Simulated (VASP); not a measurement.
# ZnSe (P1) in VASP: further runs

ZnSe is run at these levels: PBE; tasks: single point.

Everything below comes from runs of VASP 6.6.1. Logs are shortened: lines on timing, memory, paths and dates and some standing lists are left out, and cuts for length are marked.

**1. The cell of the first run**

The typed cell holds 8 atoms: a = 8.015 Å, b = 8.015 Å, c = 4.007 Å, α = 60.00°, β = 60.00°, γ = 60.00°.

**2. Single point, PBE**

File INCAR:

```
SYSTEM = ZnSe
PREC = Accurate ; ENCUT = 400
EDIFF = 1E-6 ; ISMEAR = 0
SIGMA = 0.05 ; LREAL = .FALSE.
LASPH = .TRUE. ; NELM = 120
ALGO = Normal ; ISIF = 2
LWAVE = .FALSE. ; LCHARG = .TRUE.
GGA = PE ; LELF = .TRUE.
LVHAR = .TRUE. ; NBANDS = 46
GGA_COMPAT = .FALSE.
```

File KPOINTS:

```
Automatic mesh
0
G
  3 3 3
  0 0 0
```

File POSCAR:

```
ZnSe
1.0
    0.0000000000      5.6674570000      5.6674570000
    5.6674570000      0.0000000000      5.6674570000
    2.8337280000      2.8337280000      0.0000000000
Zn Se
4 4
Direct
    0.0027402061     -0.0046144152      0.0032127290
   -0.0004269993      0.5002148230     -0.0036647836
    0.4955372401      0.0011656021      0.0021494653
    0.5036539316      0.5003725657     -0.0106167564
    0.1240936632      0.1270586614      0.2572175241
    0.1265928440      0.6224856227      0.2535170983
    0.6272112872      0.1231698802      0.2439182589
    0.6224425699      0.6295349925      0.2470369421
```

Potentials or basis: VASP PAW PBE potentials, release 64 (Zn, Se).

Command:

```sh
$ cat potpaw_PBE.64/Zn/POTCAR potpaw_PBE.64/Se/POTCAR > POTCAR
$ mpirun -np 1 vasp_std > vasp.out
```

OUTCAR:

```text
SYSTEM = ZnSe
   PREC = Accurate
   ENCUT = 400
   EDIFF = 1E-6
   ISMEAR = 0
   LREAL = .FALSE.
   LASPH = .TRUE.
   NELM = 120
   ISIF = 2
   GGA = PE

 ion  position               nearest neighbor table
   1  0.003  0.995  0.003-   6 2.44   5 2.44   7 2.46   5 2.49
   2  1.000  0.500  0.996-   6 2.43   5 2.44   8 2.47   6 2.47
   3  0.496  0.001  0.002-   5 2.43   8 2.43   7 2.45   7 2.48
   4  0.504  0.500  0.989-   8 2.43   8 2.47   6 2.47   7 2.47
   5  0.124  0.127  0.257-   3 2.43   1 2.44   2 2.44   1 2.49
   6  0.127  0.622  0.254-   2 2.43   1 2.44   4 2.47   2 2.47
   7  0.627  0.123  0.244-   3 2.45   1 2.46   4 2.47   3 2.48
   8  0.622  0.630  0.247-   4 2.43   3 2.43   4 2.47   2 2.47

  LATTYP: Found a base centered orthorhombic cell.
 ALAT       =     8.0149945536
 B/A-ratio  =     1.4142135624
 C/A-ratio  =     0.4999999118

  Lattice vectors:

 A1 = (  -2.8337290000,   2.8337280000,  -5.6674570000)
 A2 = (  -2.8337280000,   2.8337290000,   5.6674570000)
 A3 = (   2.8337280000,   2.8337280000,   0.0000000000)

Analysis of symmetry for initial positions (statically):
=====================================================================
 Subroutine PRICEL returns:
 Original cell was already a primitive cell.

 Routine SETGRP: Setting up the symmetry group for a
 base centered orthorhombic supercell.

 Subroutine GETGRP returns: Found  1 space group operations
 (whereof  1 operations were pure point group operations)
 out of a pool of  8 trial point group operations.

The static configuration has the point symmetry C_1 .

Analysis of symmetry for dynamics (positions and initial velocities):
=====================================================================
 Subroutine PRICEL returns:
 Original cell was already a primitive cell.

 Routine SETGRP: Setting up the symmetry group for a
 base centered orthorhombic supercell.

 Subroutine GETGRP returns: Found  1 space group operations
 (whereof  1 operations were pure point group operations)
 out of a pool of  8 trial point group operations.

The dynamic configuration has the point symmetry C_1 .

 Subroutine INISYM returns: Found  1 space group operations
 (whereof  1 operations are pure point group operations),
 and found     1 'primitive' translations

----------------------------------------------------------------------------------------

                                     Primitive cell

  volume of cell :     182.0391

  direct lattice vectors                    reciprocal lattice vectors
     0.000000000  5.667457000  5.667457000    -0.088222990  0.088222990  0.088222990
     5.667457000  0.000000000  5.667457000     0.088222990 -0.088222990  0.088222990
     2.833728000  2.833728000  0.000000000     0.176446010  0.176446010 -0.176446010

  length of vectors
     8.014994554  8.014994554  4.007496570     0.152806700  0.152806700  0.305613455

  position of ions in fractional coordinates (direct lattice)
     0.002740206  0.995385585  0.003212729
     0.999573001  0.500214823  0.996335216
     0.495537240  0.001165602  0.002149465
     0.503653932  0.500372566  0.989383244
     0.124093663  0.127058661  0.257217524
     0.126592844  0.622485623  0.253517098
     0.627211287  0.123169880  0.243918259
     0.622442570  0.629534992  0.247036942

  ion indices of the primitive-cell ions
   primitive index   ion index
                 1           1
                 2           2
                 3           3
                 4           4
                 5           5
                 6           6
                 7           7
                 8           8

----------------------------------------------------------------------------------------

 KPOINTS: Automatic mesh

Automatic generation of k-mesh.
 Grid dimensions read from file:
 generate k-points for:    3    3    3

 Generating k-lattice:

  Cartesian coordinates                     Fractional coordinates (reciprocal lattice)
    -0.029407663  0.029407663  0.029407663     0.333333333  0.000000000  0.000000000
     0.029407663 -0.029407663  0.029407663     0.000000000  0.333333333  0.000000000
     0.058815337  0.058815337 -0.058815337     0.000000000  0.000000000  0.333333333

  Length of vectors
     0.050935567  0.050935567  0.101871152

  Shift w.r.t. Gamma in fractional coordinates (k-lattice)
     0.000000000  0.000000000  0.000000000

 Subroutine IBZKPT returns following result:
 ===========================================

 Found     14 irreducible k-points:

 Following reciprocal coordinates:
            Coordinates               Weight
  0.000000  0.000000  0.000000      1.000000
  0.333333  0.000000  0.000000      2.000000
  0.000000 -0.333333  0.000000      2.000000
  0.333333  0.333333  0.000000      2.000000
 -0.333333  0.333333  0.000000      2.000000
  0.000000  0.000000  0.333333      2.000000
 -0.333333 -0.333333  0.333333      2.000000
  0.333333  0.000000  0.333333      2.000000
  0.333333 -0.333333  0.333333      2.000000
  0.000000 -0.333333 -0.333333      2.000000
  0.333333 -0.333333 -0.333333      2.000000
 -0.333333  0.000000  0.333333      2.000000
  0.000000 -0.333333  0.333333      2.000000
  0.333333  0.333333  0.333333      2.000000
   k-points           NKPTS =     14   k-points in BZ     NKDIM =     14   number of bands    NBANDS=     46
   number of dos      NEDOS =    301   number of ions     NIONS =      8
   total plane-waves  NPLWV =  81648
   dimension x,y,z NGX =    54 NGY =   54 NGZ =   28
   dimension x,y,z NGXF=   108 NGYF=  108 NGZF=   56
   ions per type =               4   4
   NGX,Y,Z   is equivalent  to a cutoff of  11.20, 11.20, 11.62 a.u.
   NGXF,Y,Z  is equivalent  to a cutoff of  22.40, 22.40, 23.23 a.u.
 SYSTEM =  ZnSe
   PREC   = accura    normal or accurate (medium, high low for compatibility)
   ISTART =      0    job   : 0-new  1-cont  2-samecut
   ICHARG =      2    charge: 1-file 2-atom 10-const
   ISPIN  =      1    spin polarized calculation?
   LNONCOLLINEAR =      F non collinear calculations
   LSORBIT =      F    spin-orbit coupling
   LASPH  =      T    aspherical Exc in radial PAW
   ENCUT  =  400.0 eV  29.40 Ry    5.42 a.u.  13.07 13.07  6.54*2*pi/ulx,y,z
   NELM   =    120;   NELMIN=  2; NELMDL= -5     # of ELM steps
   EDIFF  = 0.1E-05   stopping-criterion for ELM
   LREAL  =      F    real-space projection
   EDIFFG = 0.1E-04   stopping-criterion for IOM
   NSW    =      0    number of steps for IOM
   IBRION =     -1    ionic relax: 0-MD 1-quasi-New 2-CG
   NFREE  =      0    steps in history (QN), initial steepest desc. (CG)
   ISIF   =      2    stress and relaxation
   ISYM   =      2    0-nonsym 1-usesym 2-fastsym
   POTIM  = 0.5000    time-step for ionic-motion
   TEBEG  =    0.0;   TEEND  =   0.0 temperature during run
   PSTRESS=    0.0 pullay stress
   NELECT =      72.0000    total number of electrons
   NUPDOWN=      -1.0000    fix difference up-down
   EMIN   =  10.00;   EMAX   =-10.00  energy-range for DOS
   EFERMI =   0.00;   METHOD = LEGACY
   ISMEAR =     0;   SIGMA  =   0.05  broadening in eV -4-tet -1-fermi 0-gaus
   EFERMI_NEDOS =   21; number of points for ismear=-14 and -15
   IALGO  =     38    algorithm
   IMIX   =      4    mixing-type and parameters
     AMIX     =   0.40;   BMIX     =  1.00
     AMIX_MAG =   1.60;   BMIX_MAG =  1.00
  volume/ion in A,a.u.               =      22.75       153.56
  Fermi-wavevector in a.u.,A,eV,Ry     =   1.201704  2.270891 19.648067  1.444092
  Thomas-Fermi vector in A             =   2.337505
   LORBIT       =      0    0 simple, 1 ext, 2 COOP (PROOUT), +10 PAW based schemes
   GGA     = PE    functional components
   LHFCALC =     F    Hartree Fock is set to
   AEXX    =    0.0000 exact exchange contribution
   IVDW    =     0    specifies the selected vdW correction
   LEPSILON=     F    determine dielectric tensor
   LRPA    =     F    only Hartree local field effects (RPA)
 non-spin polarized calculation
 Gauss-broadening in eV      SIGMA  =   0.05
  energy-cutoff  :      400.00
  volume of cell :      182.04
 maximum number of plane-waves:      3339
 NGX is ok and might be reduce to    54
   NGX = 27   NGY = 27   NGZ = 13

 number of electron      71.9999997 magnetization

 Free energy of the ion-electron system (eV)
  ---------------------------------------------------
  ext. energy  EPLUGINS =         0.00000000
  ---------------------------------------------------
  free energy    TOTEN  =       -23.85721354 eV

  energy without entropy =      -23.85721354  energy(sigma->0) =      -23.85721354

 E-fermi :   1.9200     XC(G=0):  -9.3136

 val. band max:        1.6545635820   @ k =   0.0000   0.0000   0.0000
 cond. band min:       2.9134415651   @ k =   0.0000   0.0000   0.0000
 fundamental gap:      1.2588779831
 Fermi energy:         1.9199882484

 k-point     1 :       0.0000    0.0000    0.0000
  band No.  band energies     occupation
      1     -11.6276      2.00000
      2     -10.8616      2.00000
      3     -10.8074      2.00000
      4     -10.5584      2.00000
      5      -4.9426      2.00000
      6      -4.9364      2.00000
[... 38 lines left out ...]
     45       7.9426      0.00000
     46       7.9718      0.00000

 k-point     2 :       0.3333    0.0000    0.0000
  band No.  band energies     occupation
      1     -11.4536      2.00000
      2     -11.0624      2.00000
      3     -10.7703      2.00000
      4     -10.6313      2.00000
      5      -4.9187      2.00000
      6      -4.9161      2.00000
[... 38 lines left out ...]
     45       7.8398      0.00000
     46       8.0586      0.00000

 k-point     3 :       0.0000   -0.3333    0.0000
  band No.  band energies     occupation
      1     -11.4532      2.00000
      2     -11.0586      2.00000
      3     -10.7763      2.00000
      4     -10.6302      2.00000
      5      -4.9254      2.00000
      6      -4.9102      2.00000
[... 38 lines left out ...]
     45       7.8392      0.00000
     46       8.0747      0.00000

 k-point     4 :       0.3333    0.3333    0.0000
  band No.  band energies     occupation
      1     -11.3955      2.00000
      2     -10.8877      2.00000
      3     -10.8717      2.00000
      4     -10.7978      2.00000
      5      -4.9473      2.00000
      6      -4.9247      2.00000
[... 430 lines left out ...]
     45       8.5903      0.00000
     46       8.6340      0.00000

 k-point    13 :       0.0000   -0.3333    0.3333
  band No.  band energies     occupation
      1     -10.8833      2.00000
      2     -10.8798      2.00000
      3     -10.8090      2.00000
      4     -10.5532      2.00000
      5      -4.9256      2.00000
      6      -4.8491      2.00000
[... 38 lines left out ...]
     45       8.5762      0.00000
     46       8.6380      0.00000

 k-point    14 :       0.3333    0.3333    0.3333
  band No.  band energies     occupation
      1     -11.2039      2.00000
      2     -10.6638      2.00000
      3     -10.6507      2.00000
      4     -10.5786      2.00000
      5      -4.8824      2.00000
      6      -4.8757      2.00000
[... 38 lines left out ...]
     45       8.1477      0.00000
     46       8.3750      0.00000

------------------------ aborting loop because EDIFF is reached ----------------------------------------

  FORCE on cell =-STRESS in cart. coord.  units (eV):
  Direction    XX          YY          ZZ          XY          YZ          ZX
  --------------------------------------------------------------------------------------
  -------------------------------------------------------------------------------------
  Total        2.9459359      2.9676316      2.2127020      0.5881568     -0.3452781     -0.1366652
  in kB       25.9280141     26.1189639     19.4746151      5.1765344     -3.0388905     -1.2028292
  external PRESSURE =      23.8405310 kB  Pullay stress =       0.0000000 kB

 VOLUME and BASIS-vectors are now :
 -----------------------------------------------------------------------------
  energy-cutoff  :      400.00
  volume of cell :      182.04
      direct lattice vectors                 reciprocal lattice vectors
     0.000000000  5.667457000  5.667457000    -0.088222990  0.088222990  0.088222990
     5.667457000  0.000000000  5.667457000     0.088222990 -0.088222990  0.088222990
     2.833728000  2.833728000  0.000000000     0.176446010  0.176446010 -0.176446010

 POSITION                                       TOTAL-FORCE (eV/Angst)
 -----------------------------------------------------------------------------------
      5.65041      0.02463      5.65684         0.163367      0.045700      0.006833
      5.65829      8.48838      8.49998         0.169726      0.040105     -0.037741
      0.01270      2.81453      2.81504        -0.060177     -0.069662      0.189933
      5.63948      5.65808      5.69028         0.065063      0.117648     -0.165121
      1.44898      1.43218      1.42340        -0.140373     -0.150674     -0.118224
      4.24631      1.43586      4.24537        -0.128748     -0.069692      0.069067
      1.38926      4.24589      4.25275         0.171547      0.037877      0.046583
      4.26790      4.22770      7.09553        -0.240404      0.048698      0.008670
 -----------------------------------------------------------------------------------
    total drift:                               -0.001706     -0.000431      0.001382

  FREE ENERGIE OF THE ION-ELECTRON SYSTEM (eV)
  ---------------------------------------------------
  free  energy   TOTEN  =       -23.8572135385 eV

  energy  without entropy=      -23.8572135385  energy(sigma->0) =      -23.85721354
```

Wall time 89 s (1 thread of Intel Xeon Platinum 8488C (Sapphire Rapids), shared host); peak memory 0.29 GiB.

Results:

| Property | Result |
| --- | --- |
| Free energy | -23.8572 eV |
| Pressure | 2.4 GPa |
| Largest force | 0.245 eV/Å |
| Band gap on the k mesh | 1.26 eV |

Forces in eV/Å, atoms in the order of the input:
```
Zn   0.163  0.046  0.007
Zn   0.170  0.040 -0.038
Zn  -0.060 -0.070  0.190
Zn   0.065  0.118 -0.165
Se  -0.140 -0.151 -0.118
Se  -0.129 -0.070  0.069
Se   0.172  0.038  0.047
Se  -0.240  0.049  0.009
```

Stress tensor (GPa, compression positive):
```
 2.59  0.52 -0.12
 0.52  2.61 -0.30
-0.12 -0.30  1.95
```

Levels at points of the mesh, in eV from the valence-band top:
| k point | band 32 | band 33 | band 34 | band 35 | band 36 | band 37 | band 38 | band 39 | band 40 | band 41 |
| --- | --- | --- | --- | --- | --- | --- | --- | --- | --- | --- |
| (0.00, 0.00, 0.00) | -0.87 | -0.86 | -0.04 | -0.03 | 0.00 | 1.26 | 2.50 | 2.53 | 2.95 | 3.43 |

Caveat: the k points lie up to 0.52 Å⁻¹ apart.

(Part 1 of 2 ends here.)
